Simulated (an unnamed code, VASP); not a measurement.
# ScGaTeSe2: VASP beside the unnamed code

```
Sc Ga Te Se
1.0
     3.90187    0.00000    0.00000
    -1.95094    3.37912    0.00000
     0.00000    0.00000   10.60724
Sc Ga Te Se
1 1 1 2
Direct
  0.66667 0.33333 0.80933
  0.33333 0.66667 0.19546
  0.00000 0.00000 0.00223
  0.33333 0.66667 0.68559
  0.66667 0.33333 0.30739
```

Change from the starting cell: species swapped into the NaLiZnS2 type (P3m1, No. 156).

Alike in both runs: functional PBE; k mesh 12 × 12 × 4; occupations gaussian, width 0.1 eV; no spin polarisation.

The unnamed code relaxed the structure, and its values are those at the end. VASP's run is a single point on that final structure, the one shown.

```csv
,VASP,unnamed code
version,VASP 6.6.1,unnamed code
potentials or method,"VASP PAW PBE potentials, release 64 (Sc_sv, Ga_d, Te, Se)","scalar-relativistic, plane waves, PAW"
plane-wave cutoff (eV),520,420
valence electrons in the cell,42,72
```

|  | VASP | unnamed code | unnamed code less VASP |
| --- | --- | --- | --- |
| gap on the k mesh at the Fermi level (eV) | none | none | - |
| pressure (GPa) | 0.1 | 0.0 | -0.12 |
| rms of the force components (eV/Å) | 0.011 | 0.002 | -0.0096 |

A gap of «none» marks a metal or a gap that the smearing closes. VASP's potentials hold 42 valence electrons a cell and the unnamed code's 72, so a difference there can come from the potentials and not from the codes.

Neither program's run includes spin-orbit coupling.

Run times:

- unnamed code: 5.3 min of wall time on 1 thread of an Intel Xeon at 2.7 GHz, started by `dft run input.yaml --threads 1 --pin off --max-ram 2560MiB --backend cpu --events-out ev --progress --plain --runs-dir out`.

Each time is that of a single run on a host shared with other jobs, which can slow it. The unnamed code's time covers its whole relaxation, of 7 steps. The unnamed code was a development build.
